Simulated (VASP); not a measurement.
# Te (P3_121) in VASP: further runs, part 2 of 2

VASP 6.6.1. The steps go on from the part before.

## (4) Single point, RPBE (80.16 Å³/atom)

This run uses another cell than the first one, of 80.16 Å³/atom.

INCAR

```
SYSTEM = Te
ALGO     = Normal         ! electronic algorithm
EDIFF    = 1E-6           ! SCF threshold, eV
ENCUT    = 500            ! plane-wave cutoff, eV
GGA      = RP             ! functional
GGA_COMPAT= .FALSE.      
ISIF     = 2              ! what is computed and relaxed
ISMEAR   = -1             ! smearing method
LASPH    = .TRUE.         ! aspherical terms in the spheres
LCHARG   = .TRUE.         ! write CHGCAR
LELF     = .TRUE.         ! ELF
LREAL    = .FALSE.        ! projectors in reciprocal space
LVHAR    = .TRUE.       
LWAVE    = .FALSE.        ! write WAVECAR
NBANDS   = 16             ! bands
NELM     = 120            ! most SCF steps
PREC     = Accurate       ! precision mode
SIGMA    = 0.05           ! smearing width, eV
```

KPOINTS

```
k-points
0
G
  5 5 5
  0 0 0
```

POSCAR

```
Te
1.0
    6.8012769917      0.0000000000      0.0000000000
   -3.4006384959      5.8900786530      0.0000000000
    0.0000000000      0.0000000000      6.0026247178
Te
3
Direct
    0.1748769752      1.0000000000      0.3333333333
    1.0000000000      0.1748769752      0.6666666667
    0.8251230248      0.8251230248      0.0000000000
```

Potentials or basis: VASP PAW PBE potentials, release 64 (Te).

The run is started by

```console
cat potpaw_PBE.64/Te/POTCAR > POTCAR
mpirun -np 1 vasp_std > vasp.out
```

OUTCAR:

```text
SYSTEM = Te
   EDIFF = 1E-6
   ENCUT = 500
   GGA = RP
   ISIF = 2
   ISMEAR = -1
   LASPH = .TRUE.
   LREAL = .FALSE.
   NELM = 120
   PREC = Accurate

 ion  position               nearest neighbor table
   1  0.175  0.000  0.333-   3 2.87   2 2.87
   2  0.000  0.175  0.667-   3 2.87   1 2.87
   3  0.825  0.825  0.000-   1 2.87   2 2.87

  LATTYP: Found a hexagonal cell.
 ALAT       =     6.8012769917
 C/A-ratio  =     0.8825731881

  Lattice vectors:

 A1 = (   6.8012769917,   0.0000000000,   0.0000000000)
 A2 = (  -3.4006384959,   5.8900786530,   0.0000000000)
 A3 = (   0.0000000000,   0.0000000000,   6.0026247178)

Analysis of symmetry for initial positions (statically):
=====================================================================
 Subroutine PRICEL returns:
 Original cell was already a primitive cell.

 Routine SETGRP: Setting up the symmetry group for a
 hexagonal supercell.

 Subroutine GETGRP returns: Found  6 space group operations
 (whereof  2 operations were pure point group operations)
 out of a pool of 24 trial point group operations.

The static configuration has the point symmetry C_2 .
 The point group associated with its full space group is D_3 .

Analysis of symmetry for dynamics (positions and initial velocities):
=====================================================================
 Subroutine PRICEL returns:
 Original cell was already a primitive cell.

 Routine SETGRP: Setting up the symmetry group for a
 hexagonal supercell.

 Subroutine GETGRP returns: Found  6 space group operations
 (whereof  2 operations were pure point group operations)
 out of a pool of 24 trial point group operations.

The dynamic configuration has the point symmetry C_2 .
 The point group associated with its full space group is D_3 .

 Subroutine INISYM returns: Found  6 space group operations
 (whereof  2 operations are pure point group operations),
 and found     1 'primitive' translations

----------------------------------------------------------------------------------------

                                     Primitive cell

  volume of cell :     240.4655

  direct lattice vectors                    reciprocal lattice vectors
     6.801276992  0.000000000  0.000000000     0.147031212  0.084888510  0.000000000
    -3.400638496  5.890078653  0.000000000     0.000000000  0.169777020  0.000000000
     0.000000000  0.000000000  6.002624718     0.000000000  0.000000000  0.166593790

  length of vectors
     6.801276992  6.801276992  6.002624718     0.169777020  0.169777020  0.166593790

  position of ions in fractional coordinates (direct lattice)
     0.174876975  0.000000000  0.333333333
     0.000000000  0.174876975  0.666666667
     0.825123025  0.825123025  0.000000000

  ion indices of the primitive-cell ions
   primitive index   ion index
                 1           1
                 2           2
                 3           3

----------------------------------------------------------------------------------------

 KPOINTS: k-points

Automatic generation of k-mesh.
 Grid dimensions read from file:
 generate k-points for:    5    5    5

 Generating k-lattice:

  Cartesian coordinates                     Fractional coordinates (reciprocal lattice)
     0.029406242  0.016977702  0.000000000     0.200000000  0.000000000  0.000000000
     0.000000000  0.033955404  0.000000000     0.000000000  0.200000000  0.000000000
     0.000000000  0.000000000  0.033318758     0.000000000  0.000000000  0.200000000

  Length of vectors
     0.033955404  0.033955404  0.033318758

  Shift w.r.t. Gamma in fractional coordinates (k-lattice)
     0.000000000  0.000000000  0.000000000

 Subroutine IBZKPT returns following result:
 ===========================================

 Found     19 irreducible k-points:

 Following reciprocal coordinates:
            Coordinates               Weight
  0.000000  0.000000  0.000000      1.000000
  0.200000  0.000000  0.000000      6.000000
  0.400000  0.000000  0.000000      6.000000
  0.200000  0.200000  0.000000      6.000000
  0.400000  0.200000  0.000000      6.000000
  0.000000  0.000000  0.200000      2.000000
[... 11 lines left out ...]
  0.200000  0.200000  0.400000     12.000000
  0.400000  0.200000  0.400000     12.000000
   k-points           NKPTS =     19   k-points in BZ     NKDIM =     19   number of bands    NBANDS=     16
   number of dos      NEDOS =    301   number of ions     NIONS =      3
   total plane-waves  NPLWV = 120000
   dimension x,y,z NGX =    50 NGY =   50 NGZ =   48
   dimension x,y,z NGXF=   100 NGYF=  100 NGZF=   96
   ions per type =               3
   NGX,Y,Z   is equivalent  to a cutoff of  12.22, 12.22, 13.29 a.u.
   NGXF,Y,Z  is equivalent  to a cutoff of  24.44, 24.44, 26.59 a.u.
 SYSTEM =  Te
   PREC   = accura    normal or accurate (medium, high low for compatibility)
   ISTART =      0    job   : 0-new  1-cont  2-samecut
   ICHARG =      2    charge: 1-file 2-atom 10-const
   ISPIN  =      1    spin polarized calculation?
   LNONCOLLINEAR =      F non collinear calculations
   LSORBIT =      F    spin-orbit coupling
   LASPH  =      T    aspherical Exc in radial PAW
   ENCUT  =  500.0 eV  36.75 Ry    6.06 a.u.  12.40 12.40 10.94*2*pi/ulx,y,z
   NELM   =    120;   NELMIN=  2; NELMDL= -5     # of ELM steps
   EDIFF  = 0.1E-05   stopping-criterion for ELM
   LREAL  =      F    real-space projection
   EDIFFG = 0.1E-04   stopping-criterion for IOM
   NSW    =      0    number of steps for IOM
   IBRION =     -1    ionic relax: 0-MD 1-quasi-New 2-CG
   NFREE  =      0    steps in history (QN), initial steepest desc. (CG)
   ISIF   =      2    stress and relaxation
   ISYM   =      2    0-nonsym 1-usesym 2-fastsym
   POTIM  = 0.5000    time-step for ionic-motion
   TEBEG  =    0.0;   TEEND  =   0.0 temperature during run
   PSTRESS=    0.0 pullay stress
   NELECT =      18.0000    total number of electrons
   NUPDOWN=      -1.0000    fix difference up-down
   EMIN   =  10.00;   EMAX   =-10.00  energy-range for DOS
   EFERMI =   0.00;   METHOD = LEGACY
   ISMEAR =    -1;   SIGMA  =   0.05  broadening in eV -4-tet -1-fermi 0-gaus
   EFERMI_NEDOS =   21; number of points for ismear=-14 and -15
   IALGO  =     38    algorithm
   IMIX   =      4    mixing-type and parameters
     AMIX     =   0.40;   BMIX     =  1.00
     AMIX_MAG =   1.60;   BMIX_MAG =  1.00
  volume/ion in A,a.u.               =      80.16       540.91
  Fermi-wavevector in a.u.,A,eV,Ry     =   0.689945  1.303808  6.476709  0.476025
  Thomas-Fermi vector in A             =   1.771174
   LORBIT       =      0    0 simple, 1 ext, 2 COOP (PROOUT), +10 PAW based schemes
   GGA     = RP    functional components
   LHFCALC =     F    Hartree Fock is set to
   AEXX    =    0.0000 exact exchange contribution
   IVDW    =     0    specifies the selected vdW correction
   LEPSILON=     F    determine dielectric tensor
   LRPA    =     F    only Hartree local field effects (RPA)
 non-spin polarized calculation
  energy-cutoff  :      500.00
  volume of cell :      240.47
 maximum number of plane-waves:      6153
 NGX is ok and might be reduce to    50

 number of electron      18.0000000 magnetization

 Free energy of the ion-electron system (eV)
  ---------------------------------------------------
  ext. energy  EPLUGINS =         0.00000000
  ---------------------------------------------------
  free energy    TOTEN  =        -8.35640833 eV

  energy without entropy =       -8.35640740  energy(sigma->0) =       -8.35640787

 E-fermi :  -0.2627     XC(G=0):  -5.2173

 val. band max:       -0.9661739026   @ k =   0.4000   0.2000   0.4000
 cond. band min:       0.4188705772   @ k =   0.4000   0.2000   0.4000
 fundamental gap:      1.3850444798
 Fermi energy:        -0.2626937300

 k-point     1 :       0.0000    0.0000    0.0000
  band No.  band energies     occupation
      1     -12.5527      2.00000
      2     -10.2226      2.00000
      3     -10.2226      2.00000
      4      -3.6657      2.00000
      5      -3.6657      2.00000
      6      -2.7906      2.00000
[... 8 lines left out ...]
     15       5.2195      0.00000
     16       5.8404      0.00000
[... 324 lines left out ...]
 k-point    19 :       0.4000    0.2000    0.4000
  band No.  band energies     occupation
      1     -12.0879      2.00000
      2     -11.5658      2.00000
      3      -9.2846      2.00000
      4      -4.2046      2.00000
      5      -3.5521      2.00000
      6      -3.2291      2.00000
[... 8 lines left out ...]
     15       5.2513      0.00000
     16       5.6353      0.00000

------------------------ aborting loop because EDIFF is reached ----------------------------------------

  FORCE on cell =-STRESS in cart. coord.  units (eV):
  Direction    XX          YY          ZZ          XY          YZ          ZX
  --------------------------------------------------------------------------------------
  -------------------------------------------------------------------------------------
  Total       -1.6655749     -1.6655749     -3.3635286      0.0000000     -0.0000000      0.0000000
  in kB      -11.0974194    -11.0974194    -22.4105729      0.0000000     -0.0000000      0.0000000
  external PRESSURE =     -14.8684705 kB  Pullay stress =       0.0000000 kB

 VOLUME and BASIS-vectors are now :
 -----------------------------------------------------------------------------
  energy-cutoff  :      500.00
  volume of cell :      240.47
      direct lattice vectors                 reciprocal lattice vectors
     6.801276992  0.000000000  0.000000000     0.147031212  0.084888510  0.000000000
    -3.400638496  5.890078653  0.000000000     0.000000000  0.169777020  0.000000000
     0.000000000  0.000000000  6.002624718     0.000000000  0.000000000  0.166593790

 POSITION                                       TOTAL-FORCE (eV/Angst)
 -----------------------------------------------------------------------------------
      1.18939      0.00000      2.00087        -0.886498     -0.000000     -0.000000
     -0.59469      1.03004      4.00175         0.443249     -0.767730      0.000000
      2.80595      4.86004      0.00000         0.443249      0.767730      0.000000
 -----------------------------------------------------------------------------------
    total drift:                               -0.000000     -0.000000      0.000000

  FREE ENERGIE OF THE ION-ELECTRON SYSTEM (eV)
  ---------------------------------------------------
  free  energy   TOTEN  =        -8.3564083279 eV

  energy  without entropy=       -8.3564074049  energy(sigma->0) =       -8.35640787
```

It took 2 min on 1 thread of Intel Xeon 8259CL, shared host; peak memory 0.34 GiB.

Results:

```yaml
Free_energy: -8.3564 eV
Pressure: -1.5 GPa
Largest_force: 0.886 eV/Å
Band_gap_on_the_k_mesh: 1.39 eV
```

Forces on the atoms (eV/Å):
```
Te  -0.886  0.000  0.000
Te   0.443 -0.768  0.000
Te   0.443  0.768  0.000
```

Caveat: the PAW data sets were made with another functional, which shifts forces and pressure a little; spin-orbit coupling is left out, which moves the levels of the heavy elements; this functional lacks dispersion, which binds layers or chains, so the pressure and a relaxed spacing across them are unreliable. A k mesh can miss the band edges.

## (5) Summary

```tsv
cell	gap on the mesh (eV)	pressure (GPa)	largest force (eV/Å)
a = 6.635, b = 6.635, c = 5.856 Å, angles 90.0, 90.0, 120.0°, 3 atoms	1.54	-0.6	0.32
a = 6.719, b = 6.719, c = 5.930 Å, angles 90.0, 90.0, 120.0°, 3 atoms	1.46	-1.1	0.63
a = 6.801, b = 6.801, c = 6.003 Å, angles 90.0, 90.0, 120.0°, 3 atoms	1.39	-1.5	0.89
```

Alike in all rows: task single point; level RPBE; potentials or basis VASP PAW PBE potentials, release 64 (Te); no spin polarisation; k mesh 5 × 5 × 5; cutoff (eV) 500; smearing fermi-dirac 0.05 eV.

Caveats: the PAW data sets were made with another functional, which shifts forces and pressure a little; spin-orbit coupling is left out, which moves the levels of the heavy elements; this functional lacks dispersion, which binds layers or chains, so the pressure and a relaxed spacing across them are unreliable.

Absolute energies hang on the potentials; compare differences alone.
